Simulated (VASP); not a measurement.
# In in VASP: a series of runs

The runs below take In through single point, relaxation of cell and atoms, with PBE.

All numbers are computed with VASP 6.6.1; they aren't measurements. Logs are shortened: lines on timing, memory, paths and dates and some standing lists are left out, and cuts for length are marked.

### Step 1. The cell of the first run

The structure is cubic, space group Im-3m (No. 229). The conventional cell has a = 3.814 Å, b = 3.814 Å, c = 3.814 Å, α = 90.00°, β = 90.00°, γ = 90.00°. In (site symmetry m-3m) has 14 In at 3.30 to 3.81 Å within 4.3 Å.

### Step 2. Single point, PBE

INCAR reads:

```
SYSTEM = In
  PREC = Accurate
  ENCUT = 520
  EDIFF = 1E-7
  ISMEAR = -1
  SIGMA = 0.05
  LREAL = .FALSE.
  LASPH = .TRUE.
  NELM = 80
  ALGO = Normal
  ISIF = 2
  LWAVE = .FALSE.
  LCHARG = .TRUE.
  GGA = PE
  LELF = .TRUE.
  LVHAR = .TRUE.
  NBANDS = 12
```

KPOINTS reads:

```
regular mesh
0
G
  15 15 15
  0 0 0
```

POSCAR reads:

```
In
1.0
   -1.9071639637      1.9071639637      1.9071639637
    1.9071639637     -1.9071639637      1.9071639637
    1.9071639637      1.9071639637     -1.9071639637
In
1
Direct
    0.0000000000      0.0000000000      0.0000000000
```

Potentials or basis: VASP PAW PBE potentials, release 64 (In_d).

Launch:

```console
> cat potpaw_PBE.64/In_d/POTCAR > POTCAR
> mpirun -np 1 vasp_std > vasp.out
```

OUTCAR:

```text
SYSTEM = In
   PREC = Accurate
   ENCUT = 520
   EDIFF = 1E-7
   ISMEAR = -1
   LREAL = .FALSE.
   LASPH = .TRUE.
   NELM = 80
   ISIF = 2
   GGA = PE

 ion  position               nearest neighbor table
   1  0.000  0.000  0.000-

  LATTYP: Found a body centered cubic cell.
 ALAT       =     3.8143279274

  Lattice vectors:

 A1 = (  -1.9071639637,   1.9071639637,   1.9071639637)
 A2 = (   1.9071639637,  -1.9071639637,   1.9071639637)
 A3 = (   1.9071639637,   1.9071639637,  -1.9071639637)

Analysis of symmetry for initial positions (statically):
=====================================================================
 Subroutine PRICEL returns:
 Original cell was already a primitive cell.

 Routine SETGRP: Setting up the symmetry group for a
 body centered cubic supercell.

 Subroutine GETGRP returns: Found 48 space group operations
 (whereof 48 operations were pure point group operations)
 out of a pool of 48 trial point group operations.

The static configuration has the point symmetry O_h .

Analysis of symmetry for dynamics (positions and initial velocities):
=====================================================================
 Subroutine PRICEL returns:
 Original cell was already a primitive cell.

 Routine SETGRP: Setting up the symmetry group for a
 body centered cubic supercell.

 Subroutine GETGRP returns: Found 48 space group operations
 (whereof 48 operations were pure point group operations)
 out of a pool of 48 trial point group operations.

The dynamic configuration has the point symmetry O_h .

 Subroutine INISYM returns: Found 48 space group operations
 (whereof 48 operations are pure point group operations),
 and found     1 'primitive' translations

----------------------------------------------------------------------------------------

                                     Primitive cell

  volume of cell :      27.7475

  direct lattice vectors                    reciprocal lattice vectors
    -1.907163964  1.907163964  1.907163964     0.000000000  0.262169383  0.262169383
     1.907163964 -1.907163964  1.907163964     0.262169383  0.000000000  0.262169383
     1.907163964  1.907163964 -1.907163964     0.262169383  0.262169383  0.000000000

  length of vectors
     3.303304883  3.303304883  3.303304883     0.370763497  0.370763497  0.370763497

  position of ions in fractional coordinates (direct lattice)
     0.000000000  0.000000000  0.000000000

  ion indices of the primitive-cell ions
   primitive index   ion index
                 1           1

----------------------------------------------------------------------------------------

 KPOINTS: regular mesh

Automatic generation of k-mesh.
 Grid dimensions read from file:
 generate k-points for:   15   15   15

 Generating k-lattice:

  Cartesian coordinates                     Fractional coordinates (reciprocal lattice)
     0.000000000  0.017477959  0.017477959     0.066666667  0.000000000  0.000000000
     0.017477959  0.000000000  0.017477959     0.000000000  0.066666667  0.000000000
     0.017477959  0.017477959  0.000000000     0.000000000  0.000000000  0.066666667

  Length of vectors
     0.024717566  0.024717566  0.024717566

  Shift w.r.t. Gamma in fractional coordinates (k-lattice)
     0.000000000  0.000000000  0.000000000

 Subroutine IBZKPT returns following result:
 ===========================================

 Found    120 irreducible k-points:

 Following reciprocal coordinates:
            Coordinates               Weight
  0.000000  0.000000  0.000000      1.000000
  0.066667  0.000000  0.000000     12.000000
  0.133333  0.000000  0.000000     12.000000
  0.200000  0.000000  0.000000     12.000000
  0.266667  0.000000  0.000000     12.000000
  0.333333  0.000000  0.000000     12.000000
[... 16 lines left out ...]
  0.333333  0.200000  0.000000     48.000000
  0.400000  0.200000  0.000000     24.000000
 [... further k-points ...]
   k-points           NKPTS =    120   k-points in BZ     NKDIM =    120   number of bands    NBANDS=     12
   number of dos      NEDOS =    301   number of ions     NIONS =      1
   total plane-waves  NPLWV =  21952
   dimension x,y,z NGX =    28 NGY =   28 NGZ =   28
   dimension x,y,z NGXF=    56 NGYF=   56 NGZF=   56
   ions per type =               1
   NGX,Y,Z   is equivalent  to a cutoff of  14.09, 14.09, 14.09 a.u.
   NGXF,Y,Z  is equivalent  to a cutoff of  28.18, 28.18, 28.18 a.u.
 SYSTEM =  In
   PREC   = accura    normal or accurate (medium, high low for compatibility)
   ISTART =      0    job   : 0-new  1-cont  2-samecut
   ICHARG =      2    charge: 1-file 2-atom 10-const
   ISPIN  =      1    spin polarized calculation?
   LNONCOLLINEAR =      F non collinear calculations
   LSORBIT =      F    spin-orbit coupling
   LASPH  =      T    aspherical Exc in radial PAW
   ENCUT  =  520.0 eV  38.22 Ry    6.18 a.u.   6.14  6.14  6.14*2*pi/ulx,y,z
   NELM   =     80;   NELMIN=  2; NELMDL= -5     # of ELM steps
   EDIFF  = 0.1E-06   stopping-criterion for ELM
   LREAL  =      F    real-space projection
   EDIFFG = 0.1E-05   stopping-criterion for IOM
   NSW    =      0    number of steps for IOM
   IBRION =     -1    ionic relax: 0-MD 1-quasi-New 2-CG
   NFREE  =      0    steps in history (QN), initial steepest desc. (CG)
   ISIF   =      2    stress and relaxation
   ISYM   =      2    0-nonsym 1-usesym 2-fastsym
   POTIM  = 0.5000    time-step for ionic-motion
   TEBEG  =    0.0;   TEEND  =   0.0 temperature during run
   PSTRESS=    0.0 pullay stress
   NELECT =      13.0000    total number of electrons
   NUPDOWN=      -1.0000    fix difference up-down
   EMIN   =  10.00;   EMAX   =-10.00  energy-range for DOS
   EFERMI =   0.00;   METHOD = LEGACY
   ISMEAR =    -1;   SIGMA  =   0.05  broadening in eV -4-tet -1-fermi 0-gaus
   EFERMI_NEDOS =   21; number of points for ismear=-14 and -15
   IALGO  =     38    algorithm
   IMIX   =      4    mixing-type and parameters
     AMIX     =   0.40;   BMIX     =  1.00
     AMIX_MAG =   1.60;   BMIX_MAG =  1.00
  volume/ion in A,a.u.               =      27.75       187.25
  Fermi-wavevector in a.u.,A,eV,Ry     =   1.271495  2.402777 21.996525  1.616699
  Thomas-Fermi vector in A             =   2.404425
   LORBIT       =      0    0 simple, 1 ext, 2 COOP (PROOUT), +10 PAW based schemes
   GGA     = PE    functional components
   LHFCALC =     F    Hartree Fock is set to
   AEXX    =    0.0000 exact exchange contribution
   IVDW    =     0    specifies the selected vdW correction
   LEPSILON=     F    determine dielectric tensor
   LRPA    =     F    only Hartree local field effects (RPA)
 non-spin polarized calculation
  energy-cutoff  :      520.00
  volume of cell :       27.75
 maximum number of plane-waves:       767
 NGX is ok and might be reduce to    28
   NGX = 13   NGY = 13   NGZ = 13

 number of electron      13.0000004 magnetization

 Free energy of the ion-electron system (eV)
  ---------------------------------------------------
  ext. energy  EPLUGINS =         0.00000000
  ---------------------------------------------------
  free energy    TOTEN  =        -2.54963406 eV

  energy without entropy =       -2.54491172  energy(sigma->0) =       -2.54727289

 E-fermi :   6.8837     XC(G=0):  -9.9788

 val. band max:        6.8379286490   @ k =  -0.4667   0.4667   0.4667
 cond. band min:       6.8965248077   @ k =   0.2667   0.2667   0.1333
 fundamental gap:      0.0585961587
 Fermi energy:         6.8837115385

 k-point     1 :       0.0000    0.0000    0.0000
  band No.  band energies     occupation
      1      -7.7480      2.00000
      2      -7.7480      2.00000
      3      -7.7480      2.00000
      4      -7.5093      2.00000
      5      -7.5093      2.00000
      6      -2.2696      2.00000
      7      17.3575      0.00000
      8      17.3575      0.00000
      9      17.3575      0.00000
     10      19.6995      0.00000
     11      19.6995      0.00000
     12      19.6995      0.00000

 k-point     2 :       0.0667    0.0000    0.0000
  band No.  band energies     occupation
      1      -7.7521      2.00000
      2      -7.7439      2.00000
      3      -7.7320      2.00000
      4      -7.5137      2.00000
      5      -7.5094      2.00000
      6      -2.1714      2.00000
      7      16.3758      0.00000
      8      16.8929      0.00000
      9      17.1478      0.00000
     10      18.9501      0.00000
     11      19.2647      0.00000
     12      19.5546      0.00000

 k-point     3 :       0.1333    0.0000    0.0000
  band No.  band energies     occupation
      1      -7.7636      2.00000
      2      -7.7342      2.00000
      3      -7.6864      2.00000
      4      -7.5250      2.00000
      5      -7.5100      2.00000
      6      -1.8751      2.00000
      7      14.2999      0.00000
      8      15.9384      0.00000
      9      16.5667      0.00000
     10      18.2468      0.00000
     11      18.5692      0.00000
     12      19.5905      0.00000

 k-point     4 :       0.2000    0.0000    0.0000
  band No.  band energies     occupation
      1      -7.7806      2.00000
      2      -7.7262      2.00000
      3      -7.6184      2.00000
      4      -7.5374      2.00000
      5      -7.5106      2.00000
      6      -1.3772      2.00000
      7      12.0550      0.00000
      8      14.9324      0.00000
      9      15.8362      0.00000
     10      17.6897      0.00000
     11      17.9440      0.00000
     12      19.9896      0.00000

 k-point     5 :       0.2667    0.0000    0.0000
  band No.  band energies     occupation
      1      -7.8000      2.00000
      2      -7.7286      2.00000
      3      -7.5426      2.00000
      4      -7.5388      2.00000
      5      -7.5113      2.00000
      6      -0.6749      2.00000
      7       9.8814      0.00000
      8      14.0362      0.00000
      9      15.1501      0.00000
     10      17.2507      0.00000
     11      17.4390      0.00000
     12      20.6603      0.00000
[... 228 lines left out ...]
      1      -7.7907      2.00000
      2      -7.7144      2.00000
      3      -7.5513      2.00000
      4      -7.5316      2.00000
      5      -7.4757      2.00000
      6       0.4300      2.00000
      7       8.8831      0.00000
      8      10.2182      0.00000
      9      13.7561      0.00000
     10      18.7598      0.00000
     11      18.7612      0.00000
     12      22.0096      0.00000

 k-point    22 :       0.2667    0.2000    0.0000
  band No.  band energies     occupation
      1      -7.7981      2.00000
      2      -7.7044      2.00000
      3      -7.5433      2.00000
      4      -7.5375      2.00000
      5      -7.4466      2.00000
      6       1.4246      2.00000
      7       7.3651      0.00013
      8       9.3194      0.00000
      9      13.3200      0.00000
     10      18.4404      0.00000
     11      19.5783      0.00000
     12      22.2531      0.00000

 k-point    23 :       0.3333    0.2000    0.0000
  band No.  band energies     occupation
      1      -7.8037      2.00000
      2      -7.7006      2.00000
      3      -7.5455      2.00000
      4      -7.5277      2.00000
      5      -7.4295      2.00000
      6       2.5757      2.00000
      7       5.7651      2.00000
      8       8.9017      0.00000
      9      13.0504      0.00000
     10      18.2430      0.00000
     11      20.5600      0.00000
     12      22.1014      0.00000

 k-point    24 :       0.4000    0.2000    0.0000
  band No.  band energies     occupation
      1      -7.8057      2.00000
      2      -7.7001      2.00000
      3      -7.5478      2.00000
      4      -7.5213      2.00000
      5      -7.4241      2.00000
      6       3.4794      2.00000
      7       4.6996      2.00000
      8       8.7726      0.00000
      9      12.9594      0.00000
     10      18.1769      0.00000
     11      21.5473      0.00000
     12      21.7877      0.00000

 [... further k-points ...]
[... 5 lines left out ...]
  --------------------------------------------------------------------------------------
  -------------------------------------------------------------------------------------
  Total       -0.0056300     -0.0056300     -0.0056300      0.0000000      0.0000000      0.0000000
  in kB       -0.3250845     -0.3250845     -0.3250845      0.0000000      0.0000000      0.0000000
  external PRESSURE =      -0.3250845 kB  Pullay stress =       0.0000000 kB

 VOLUME and BASIS-vectors are now :
 -----------------------------------------------------------------------------
  energy-cutoff  :      520.00
  volume of cell :       27.75
      direct lattice vectors                 reciprocal lattice vectors
    -1.907163964  1.907163964  1.907163964     0.000000000  0.262169383  0.262169383
     1.907163964 -1.907163964  1.907163964     0.262169383  0.000000000  0.262169383
     1.907163964  1.907163964 -1.907163964     0.262169383  0.262169383  0.000000000

 POSITION                                       TOTAL-FORCE (eV/Angst)
 -----------------------------------------------------------------------------------
      0.00000      0.00000      0.00000         0.000000     -0.000000     -0.000000
 -----------------------------------------------------------------------------------
    total drift:                                0.000000     -0.000000     -0.000000

  FREE ENERGIE OF THE ION-ELECTRON SYSTEM (eV)
  ---------------------------------------------------
  free  energy   TOTEN  =        -2.5496340594 eV

  energy  without entropy=       -2.5449117174  energy(sigma->0) =       -2.54727289
```

It took 25 s on 1 thread of Intel Xeon Platinum 8559C (Emerald Rapids), shared host; peak memory 0.17 GiB.

What came out:

| Item | Value |
| --- | --- |
| Free energy | -2.5496 eV |
| Pressure | 0.0 GPa |

Levels at points of the mesh, in eV from the Fermi level:
```
           k point  band 4  band 5  band 6  band 7  band 8  band 9
(0.00, 0.00, 0.00)  -14.39  -14.39   -9.15   10.47   10.47   10.47
```

Caveat: spin-orbit coupling is left out, which moves the levels of the heavy elements.

### Step 3. Single point, PBE (x and y stretched by -4 %, z held)

INCAR reads:

```
PREC     = Accurate       # precision mode
ENCUT    = 520            # plane-wave cutoff, eV
EDIFF    = 1E-6           # SCF threshold, eV
ISMEAR   = -1             # smearing method
SIGMA    = 0.05           # smearing width, eV
LREAL    = False          # projectors in reciprocal space
LASPH    = True           # aspherical terms in the spheres
NELM     = 100            # most SCF steps
ALGO     = Normal         # electronic algorithm
ISIF     = 2              # what is computed and relaxed
LWAVE    = False          # write WAVECAR
LCHARG   = False          # write CHGCAR
GGA      = PE             # functional
NBANDS   = 12             # bands
```

KPOINTS reads:

```
Automatic mesh
0
Gamma
  15 15 15
```

POSCAR reads:

```
In
1.0
   -1.8308774052      1.8308774052      1.9071639637
    1.8308774052     -1.8308774052      1.9071639637
    1.8308774052      1.8308774052     -1.9071639637
In
1
Direct
    0.0000000000      0.0000000000      0.0000000000
```

Potentials or basis: VASP PAW PBE potentials, release 64 (In_d).

Launch:

```console
> cat potpaw_PBE.64/In_d/POTCAR > POTCAR
> mpirun -np 1 vasp_std > vasp.out
```

OUTCAR:

```text
PREC = Accurate
   ENCUT = 520
   EDIFF = 1E-6
   ISMEAR = -1
   LREAL = False
   LASPH = True
   NELM = 100
   ISIF = 2
   GGA = PE

 ion  position               nearest neighbor table
   1  0.000  0.000  0.000-

  LATTYP: Found a body centered tetragonal cell.
 ALAT       =     3.6617548104
 C/A-ratio  =     1.0416666666

  Lattice vectors:

 A1 = (  -1.8308774052,   1.8308774052,   1.9071639637)
 A2 = (   1.8308774052,  -1.8308774052,   1.9071639637)
[... 529 lines left out ...]
      3      -6.6918      2.00000
      4      -6.6580      2.00000
      5      -6.6404      2.00000
      6       0.0686      2.00000
      7      11.1574      0.00000
      8      12.9933      0.00000
      9      16.0104      0.00000
     10      19.7328      0.00000
     11      20.8505      0.00000
     12      22.5439      0.00000

 [... further k-points ...]
[... 5 lines left out ...]
  --------------------------------------------------------------------------------------
  -------------------------------------------------------------------------------------
  Total        0.5210653      0.5210653      0.5963202      0.0000000      0.0000000      0.0000000
  in kB       32.6464672     32.6464672     37.3614324      0.0000000      0.0000000      0.0000000
  external PRESSURE =      34.2181223 kB  Pullay stress =       0.0000000 kB

 VOLUME and BASIS-vectors are now :
 -----------------------------------------------------------------------------
  energy-cutoff  :      520.00
  volume of cell :       25.57
      direct lattice vectors                 reciprocal lattice vectors
    -1.830877405  1.830877405  1.907163964     0.000000000  0.273093107  0.262169383
     1.830877405 -1.830877405  1.907163964     0.273093107  0.000000000  0.262169383
     1.830877405  1.830877405 -1.907163964     0.273093107  0.273093107  0.000000000

 POSITION                                       TOTAL-FORCE (eV/Angst)
 -----------------------------------------------------------------------------------
      0.00000      0.00000      0.00000        -0.000000     -0.000000     -0.000000
 -----------------------------------------------------------------------------------
    total drift:                               -0.000000      0.000000      0.000000

  FREE ENERGIE OF THE ION-ELECTRON SYSTEM (eV)
  ---------------------------------------------------
  free  energy   TOTEN  =        -2.5295285717 eV

  energy  without entropy=       -2.5258954125  energy(sigma->0) =       -2.52771199
```

OSZICAR:

```text
N       E                     dE             d eps       ncg     rms          rms(c)
DAV:   1     0.782620425121E+02    0.78262E+02   -0.62651E+03  7008   0.139E+03
DAV:   2     0.121526726652E+01   -0.77047E+02   -0.74999E+02  7308   0.294E+02
DAV:   3    -0.247312314838E+01   -0.36884E+01   -0.36757E+01  8228   0.643E+01
DAV:   4    -0.255577200316E+01   -0.82649E-01   -0.82627E-01  8528   0.958E+00
DAV:   5    -0.255954445505E+01   -0.37725E-02   -0.37724E-02  9252   0.181E+00    0.240E+00
DAV:   6    -0.253496014431E+01    0.24584E-01   -0.37762E-02  8584   0.400E+00    0.118E+00
DAV:   7    -0.252987655469E+01    0.50836E-02   -0.11780E-02  8864   0.207E+00    0.261E-01
DAV:   8    -0.252952176211E+01    0.35479E-03   -0.89666E-04  9076   0.494E-01    0.320E-02
DAV:   9    -0.252952777224E+01   -0.60101E-05   -0.13647E-05  9832   0.496E-02    0.162E-02
DAV:  10    -0.252952857170E+01   -0.79945E-06   -0.13792E-06  7812   0.122E-02
   1 F= -.25295286E+01 E0= -.25277120E+01  d E =-.363316E-02
```

stdout:

```text
POSCAR found type information on POSCAR In
 POSCAR found :  1 types and       1 ions
 scaLAPACK will be used
 LDA part: xc-table for (Slater+PW92), standard interpolation
 POSCAR, INCAR and KPOINTS ok, starting setup
 FFT: planning ... GRIDC
 FFT: planning ... GRID_SOFT
 FFT: planning ... GRID
 WAVECAR not read
 entering main loop
```

Wall time 22 s (1 thread of Intel Xeon Platinum 8559C (Emerald Rapids), shared host); peak memory 0.19 GiB.

What came out:

| Quantity | Value |
| --- | --- |
| Free energy | -2.5295 eV |
| Pressure | 3.4 GPa |

Caveat: the cell differs from its parent crystal (x and y stretched by -4 %, z held); spin-orbit coupling is left out, which moves the levels of the heavy elements.

(Continued in part 2 of 2.)
